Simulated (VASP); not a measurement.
Sr:

```
CELL_PARAMETERS angstrom
-2.13770 2.13770 3.25220
2.13770 -2.13770 3.25220
2.13770 2.13770 -3.25220
ATOMIC_POSITIONS crystal
Sr 0.00000 0.00000 0.00000
```

| Property | Result |
| --- | --- |
| Program | VASP 6.6.1 |
| Task | relaxation of cell and atoms |
| Functional | PBEsol |
| Potentials or basis | VASP PAW PBE potentials, release 64 (Sr_sv) |
| Cutoff | 600 eV |
| k mesh | 18 × 18 × 18 |
| Occupations | gaussian, width 0.1 eV |
| Spin | no spin polarisation |

At the start: pressure -1.3 GPa; volume 59.45 Å³/atom.

Q: Where does the relaxation end?

A: Over 13 steps the energy falls by 38.4 meV/atom and the volume is 51.92 Å³/atom (-12.7 %); space group I4/mmm (No. 139, to 0.1 Å) before, Fm-3m (No. 225, to 0.1 Å).

Step by step:
| step | energy change (eV) | largest force (eV/Å) | pressure (GPa) | volume (Å³) |
| --- | --- | --- | --- | --- |
| 1 | 0.0000 | 0.0000 | -1.33 | 59.45 |
| 2 | -0.0278 | 0.0000 | -0.71 | 55.31 |
| 3 | -0.0363 | 0.0000 | -0.09 | 52.25 |
| 4 | -0.0365 | 0.0000 | 0.05 | 51.70 |
| 5 | -0.0365 | 0.0000 | 0.00 | 51.85 |
| 6 | -0.0369 | 0.0000 | -0.01 | 51.88 |
| 7 | -0.0379 | 0.0000 | 0.01 | 51.96 |
| 8 | -0.0384 | 0.0000 | -0.04 | 52.09 |
| 9 | -0.0384 | 0.0000 | -0.02 | 52.07 |
| 10 | -0.0384 | 0.0000 | -0.05 | 52.08 |
| 11 | -0.0384 | 0.0000 | -0.03 | 52.08 |
| 12 | -0.0384 | 0.0000 | 0.05 | 51.84 |
| 13 | -0.0384 | 0.0000 | -0.01 | 51.92 |

Final structure:
```
Sr
1.0
    -2.09521    2.09521    2.95680
     2.09521   -2.09521    2.95680
     2.09521    2.09521   -2.95680
Sr
1
Direct
  0.00000 0.00000 0.00000
```

Caveat: the PAW data sets were made with another functional, which shifts forces and pressure a little.

Timing: the PBEsol cell relaxation behind this took 16 min of wall time on one MPI rank of Intel Xeon 6975P-C (Granite Rapids). Command: `mpirun -np 1 vasp_std > vasp.out`. The host was shared with other jobs, which can slow a run.
